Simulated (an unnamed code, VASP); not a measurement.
# BaTe: VASP beside the unnamed code

```
Ba Te
1.0
     4.94162    0.00000    0.00000
    -2.47081    4.27957    0.00000
     0.00000    0.00000   16.80183
Ba Te
4 4
Direct
  0.66667 0.33333 0.87714
  0.33333 0.66667 0.12286
  0.33333 0.66667 0.37714
  0.66667 0.33333 0.62286
  0.00000 0.00000 0.00000
  0.00000 0.00000 0.50000
  0.66667 0.33333 0.25000
  0.33333 0.66667 0.75000
```

Alike in both runs: functional PBE; k mesh 6 × 6 × 2; occupations gaussian, width 0.02 eV; no spin polarisation.

The unnamed code relaxed the structure, and its values are those at the end. VASP's run is a single point on that final structure, the one shown.

|  | VASP | unnamed code |
| --- | --- | --- |
| version | VASP 6.6.1 | unnamed code |
| potentials or method | VASP PAW PBE potentials, release 64 (Ba_sv, Te) | scalar-relativistic, plane waves, PAW |
| plane-wave cutoff (eV) | 520 | 420 |
| valence electrons in the cell | 64 | 104 |

|  | VASP | unnamed code | unnamed code less VASP |
| --- | --- | --- | --- |
| gap on the k mesh at the Fermi level (eV) | 1.64 | 1.72 | +0.076 |
| least direct gap on the mesh (eV) | 2.01 | 2.06 | +0.050 |
| pressure (GPa) | 0.3 | 0.0 | -0.31 |

The functional is the same, so the differences come from potentials, cutoffs and numerics. VASP's potentials hold 64 valence electrons a cell and the unnamed code's 104, so a difference there can come from the potentials and not from the codes.

Spin-orbit coupling is off throughout.

Time and hardware:

- unnamed code: 40 s of wall time on 1 thread of an Arm Neoverse V2, started by `dft run input.yaml --threads 1 --pin off --max-ram 2560MiB --backend cpu --events-out ev --progress --plain --runs-dir out`.

Each time is that of a single run on a shared host, so it is rough. The unnamed code's time covers its whole relaxation, of 2 steps. The unnamed code was a development build.
